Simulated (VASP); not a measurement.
# Ge (Fd-3m) in VASP: a series of runs, part 2 of 2

VASP 6.6.1. The steps go on from the part before.

### Step 3. Single point, PBE (23.98 Å³/atom)

This run uses another cell than the first one, of 23.98 Å³/atom.

Input file INCAR:

```
SYSTEM = Ge
ALGO = Normal
EDIFF = 1E-6
ENCUT = 500
GGA = PE
GGA_COMPAT = .False.
ISIF = 2
ISMEAR = 0
LASPH = .True.
LCHARG = .False.
LREAL = .False.
LWAVE = .False.
NBANDS = 21
NELM = 120
PREC = Accurate
SIGMA = 0.05
```

Input file KPOINTS:

```
k-points
0
Gamma
  6 6 6
  0 0 0
```

Input file POSCAR:

```
Ge
1.0
    0.0000000000      2.8836883203      2.8836883203
    2.8836883203      0.0000000000      2.8836883203
    2.8836883203      2.8836883203      0.0000000000
Ge
2
Direct
    0.5000000000      0.5000000000      0.5000000000
    0.7500000000      0.7500000000      0.7500000000
```

Potentials or basis: VASP PAW PBE potentials, release 64 (Ge_d).

On the command line:

```console
$ cat potpaw_PBE.64/Ge_d/POTCAR > POTCAR
$ mpirun -np 1 vasp_std > vasp.out
```

OUTCAR:

```text
SYSTEM = Ge
   EDIFF = 1E-6
   ENCUT = 500
   GGA = PE
   ISIF = 2
   ISMEAR = 0
   LASPH = .True.
   LREAL = .False.
   NELM = 120
   PREC = Accurate

 ion  position               nearest neighbor table
   1  0.500  0.500  0.500-   2 2.50   2 2.50   2 2.50   2 2.50
   2  0.750  0.750  0.750-   1 2.50   1 2.50   1 2.50   1 2.50

  LATTYP: Found a face centered cubic cell.
 ALAT       =     5.7673766406

  Lattice vectors:

 A1 = (   0.0000000000,   2.8836883203,   2.8836883203)
 A2 = (   2.8836883203,   0.0000000000,   2.8836883203)
 A3 = (   2.8836883203,   2.8836883203,   0.0000000000)

Analysis of symmetry for initial positions (statically):
=====================================================================
 Subroutine PRICEL returns:
 Original cell was already a primitive cell.

 Routine SETGRP: Setting up the symmetry group for a
 face centered cubic supercell.

 Subroutine GETGRP returns: Found 48 space group operations
 (whereof 24 operations were pure point group operations)
 out of a pool of 48 trial point group operations.

The static configuration has the point symmetry T_d .
 The point group associated with its full space group is O_h .

Analysis of symmetry for dynamics (positions and initial velocities):
=====================================================================
 Subroutine PRICEL returns:
 Original cell was already a primitive cell.

 Routine SETGRP: Setting up the symmetry group for a
 face centered cubic supercell.

 Subroutine GETGRP returns: Found 48 space group operations
 (whereof 24 operations were pure point group operations)
 out of a pool of 48 trial point group operations.

The dynamic configuration has the point symmetry T_d .
 The point group associated with its full space group is O_h .

 Subroutine INISYM returns: Found 48 space group operations
 (whereof 24 operations are pure point group operations),
 and found     1 'primitive' translations

[... 99 lines left out ...]
   EFERMI =   0.00;   METHOD = LEGACY
   ISMEAR =     0;   SIGMA  =   0.05  broadening in eV -4-tet -1-fermi 0-gaus
   EFERMI_NEDOS =   21; number of points for ismear=-14 and -15
   IALGO  =     38    algorithm
   IMIX   =      4    mixing-type and parameters
     AMIX     =   0.40;   BMIX     =  1.00
     AMIX_MAG =   1.60;   BMIX_MAG =  1.00
  volume/ion in A,a.u.               =      23.98       161.82
  Fermi-wavevector in a.u.,A,eV,Ry     =   1.368262  2.585640 25.472015  1.872140
  Thomas-Fermi vector in A             =   2.494241
   LORBIT       =      0    0 simple, 1 ext, 2 COOP (PROOUT), +10 PAW based schemes
   GGA     = PE    functional components
   LHFCALC =     F    Hartree Fock is set to
   AEXX    =    0.0000 exact exchange contribution
   IVDW    =     0    specifies the selected vdW correction
   LEPSILON=     F    determine dielectric tensor
   LRPA    =     F    only Hartree local field effects (RPA)
 non-spin polarized calculation
 Gauss-broadening in eV      SIGMA  =   0.05
  energy-cutoff  :      500.00
  volume of cell :       47.96
 maximum number of plane-waves:      1243
 NGX is ok and might be reduce to    30

 number of electron      27.9999977 magnetization

 Free energy of the ion-electron system (eV)
  ---------------------------------------------------
  ext. energy  EPLUGINS =         0.00000000
  ---------------------------------------------------
  free energy    TOTEN  =        -8.99317709 eV

  energy without entropy =       -8.99241511  energy(sigma->0) =       -8.99279610

 E-fermi :   4.4447     XC(G=0):  -9.6478

 val. band max:        3.9773229872   @ k =   0.0000   0.0000   0.0000
 cond. band min:       4.4566780827   @ k =   0.0000   0.0000   0.0000
 fundamental gap:      0.4793550954
 Fermi energy:         4.4447379110

 k-point     1 :       0.0000    0.0000    0.0000
  band No.  band energies     occupation
      1     -20.2817      2.00000
      2     -20.2817      2.00000
      3     -20.2817      2.00000
      4     -20.2499      2.00000
      5     -20.2499      2.00000
      6     -20.0684      2.00000
[... 373 lines left out ...]
     20      15.0547      0.00000
     21      17.0054      0.00000

------------------------ aborting loop because EDIFF is reached ----------------------------------------

  FORCE on cell =-STRESS in cart. coord.  units (eV):
  Direction    XX          YY          ZZ          XY          YZ          ZX
  --------------------------------------------------------------------------------------
  -------------------------------------------------------------------------------------
  Total       -0.0584965     -0.0584965     -0.0584965     -0.0000000     -0.0000000     -0.0000000
  in kB       -1.9541843     -1.9541843     -1.9541843     -0.0000000     -0.0000000     -0.0000000
  external PRESSURE =      -1.9541843 kB  Pullay stress =       0.0000000 kB

 VOLUME and BASIS-vectors are now :
 -----------------------------------------------------------------------------
  energy-cutoff  :      500.00
  volume of cell :       47.96
      direct lattice vectors                 reciprocal lattice vectors
     0.000000000  2.883688320  2.883688320    -0.173389058  0.173389058  0.173389058
     2.883688320  0.000000000  2.883688320     0.173389058 -0.173389058  0.173389058
     2.883688320  2.883688320  0.000000000     0.173389058  0.173389058 -0.173389058

 POSITION                                       TOTAL-FORCE (eV/Angst)
 -----------------------------------------------------------------------------------
      2.88369      2.88369      2.88369        -0.000000     -0.000000     -0.000000
      4.32553      4.32553      4.32553         0.000000      0.000000      0.000000
 -----------------------------------------------------------------------------------
    total drift:                                0.000000     -0.000000     -0.000000

  FREE ENERGIE OF THE ION-ELECTRON SYSTEM (eV)
  ---------------------------------------------------
  free  energy   TOTEN  =        -8.9931770856 eV

  energy  without entropy=       -8.9924151141  energy(sigma->0) =       -8.99279610
```

OSZICAR:

```text
N       E                     dE             d eps       ncg     rms          rms(c)
DAV:   1     0.192785546678E+03    0.19279E+03   -0.14522E+04   772   0.352E+03
DAV:   2     0.195791754218E+02   -0.17321E+03   -0.16806E+03   677   0.613E+02
DAV:   3    -0.810185697193E+01   -0.27681E+02   -0.27475E+02   767   0.143E+02
DAV:   4    -0.905040205389E+01   -0.94855E+00   -0.94797E+00   772   0.316E+01
DAV:   5    -0.906577049065E+01   -0.15368E-01   -0.15368E-01   762   0.445E+00    0.299E+00
DAV:   6    -0.901687035526E+01    0.48900E-01   -0.20011E-02   799   0.149E+00    0.177E+00
DAV:   7    -0.899123801914E+01    0.25632E-01   -0.42246E-02   723   0.191E+00    0.142E-01
DAV:   8    -0.899288169659E+01   -0.16437E-02   -0.55102E-03   732   0.929E-01    0.453E-02
DAV:   9    -0.899315444877E+01   -0.27275E-03   -0.30722E-04   737   0.181E-01    0.137E-02
DAV:  10    -0.899317463586E+01   -0.20187E-04   -0.38152E-05   810   0.623E-02    0.608E-03
DAV:  11    -0.899317700293E+01   -0.23671E-05   -0.50638E-06   594   0.284E-02    0.186E-03
DAV:  12    -0.899317708563E+01   -0.82699E-07   -0.20016E-07   535   0.609E-03
   1 F= -.89931771E+01 E0= -.89927961E+01  d E =-.761971E-03
```

Wall time 9.7 s (1 thread of Intel Xeon 8481C, shared host); peak memory 0.16 GiB.

Results:

- Free energy: -8.9932 eV
- Pressure: -0.2 GPa
- Band gap on the k mesh: zero (filled and empty bands touch)

Levels at points of the mesh, in eV from the Fermi level:
```tsv
k point	band 12	band 13	band 14	band 15	band 16	band 17
(0.00, 0.00, 0.00)	-0.47	0.01	0.01	0.01	2.54	2.54
(0.50, 0.00, 0.00)	-7.33	-1.31	-1.31	0.03	3.72	3.72
(0.50, 0.50, 0.00)	-8.67	-2.87	-2.87	0.83	0.83	9.06
```

Caveat: semilocal functionals underestimate gaps, and a narrow one can read as zero.

The gap in the log of VASP goes by the Fermi energy; the results here count the filled bands.